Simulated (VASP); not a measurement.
Input of a VASP 6.6.1 run:

Contents of POSCAR:

```
H18CO10
1.0
    7.3304170000      0.0000000000      0.0000000000
    0.0000000000      7.3304170000      0.0000000000
    0.0000000000      0.0000000000      7.3304170000
O H C
10 18 1
Direct
    0.4467549390      0.7381844716      0.3198590203
    1.0888057255      0.6265264309      0.2737634162
    0.0993122219      0.4240686444      0.9168236950
    0.7726299882      0.7747853908      0.1012220724
    0.7933927906      1.0358346599      0.4522252963
    0.5512783243      0.3250292582      0.5680850080
    0.8017279235      0.5723139625      0.7243244143
   -0.0216904441      0.1596089281      0.1458716469
    0.1146046671      0.1019860125      0.6323651165
    0.1875473114     -0.0953833868      0.8553537950
    0.4080941098      0.8145375631      0.4182299588
    0.3311407796      0.6899607485      0.2768737440
    1.1008241414      0.4996714375      0.3079224552
    0.9632739856      0.6557607841      0.2241345888
    0.1256817995      0.5223304486      0.9939680103
    0.0228772797      0.4861251413      0.8216995022
    0.6925117630      0.7877178065      0.2034399953
    0.8330631122      0.8919274306      0.0860933287
    0.8559949591      1.0892149792      0.3460921800
    0.7851531502      0.9034547421      0.4418302533
    0.6190370889      0.2343386468      0.4951832890
    0.5078155854      0.4332768518      0.4883896782
    0.7259068618      0.4669038610      0.6842311972
    0.7646495418      0.6012345546      0.8482327813
    0.0141328931      0.2479395101      0.0442539626
    0.0885079253      0.0889171789      0.1750514330
    0.0016370146      0.0396021127      0.6182458651
    0.3057261272      0.1454214678      0.8043880723
    0.2097834271      0.0391246501      0.7638992434
```

INCAR.step1

```
SYSTEM = H18CO10
PREC = Accurate
ENCUT = 580
ISMEAR = -1
SIGMA = 0.05
LREAL = .False.
LASPH = .True.
NELM = 120
NBANDS = 61
GGA = PE
ALGO = Normal
EDIFF = 1E-5
LWAVE = .True.
LCHARG = .False.
GGA_COMPAT = .False.
```

The input INCAR.step2:

```
SYSTEM = H18CO10
PREC = Accurate
ENCUT = 580
EDIFF = 1E-6
ISMEAR = -1
SIGMA = 0.05
LREAL = .False.
LASPH = .True.
NELM = 120
ALGO = Normal
ISIF = 2
LWAVE = .False.
LCHARG = .False.
METAGGA = R2SCAN
LMIXTAU = .True.
IVDW = 12
VDW_S6 = 1.0
VDW_S8 = 0.78981345
VDW_A1 = 0.49484001
VDW_A2 = 5.73083694
NBANDS = 61
ISTART = 1
GGA_COMPAT = .False.
```

The input KPOINTS:

```
regular mesh
0
Gamma
  1 1 1
  0 0 0
```

Potentials or basis: VASP PAW PBE potentials, release 64 (O, H, C).

The run is started by

```console
$ cat potpaw_PBE.64/O/POTCAR potpaw_PBE.64/H/POTCAR potpaw_PBE.64/C/POTCAR > POTCAR
$ cp INCAR.step1 INCAR
$ mpirun -np 1 vasp_gam > vasp.out
$ cp INCAR.step2 INCAR
$ mpirun -np 1 vasp_gam > vasp.out
```

(1) What does it give for the dispersion energy per atom?

(2) What does it give for the largest force?

(3) Estimate the pressure.

Answers

(1) -0.013 eV.

(2) 3.357 eV/Å.

(3) -0.9 GPa.

Caveat: the k points lie up to 0.86 Å⁻¹ apart, too coarse for converged energies, forces and pressures; the PAW data sets were made with another functional, which shifts forces and pressure a little.

The r2SCAN+D3(BJ) single point behind this (29 atoms in its input) took 2.6 min (wall time) on one MPI rank of Intel Xeon Platinum 8375C (Ice Lake). The host was shared with other jobs.
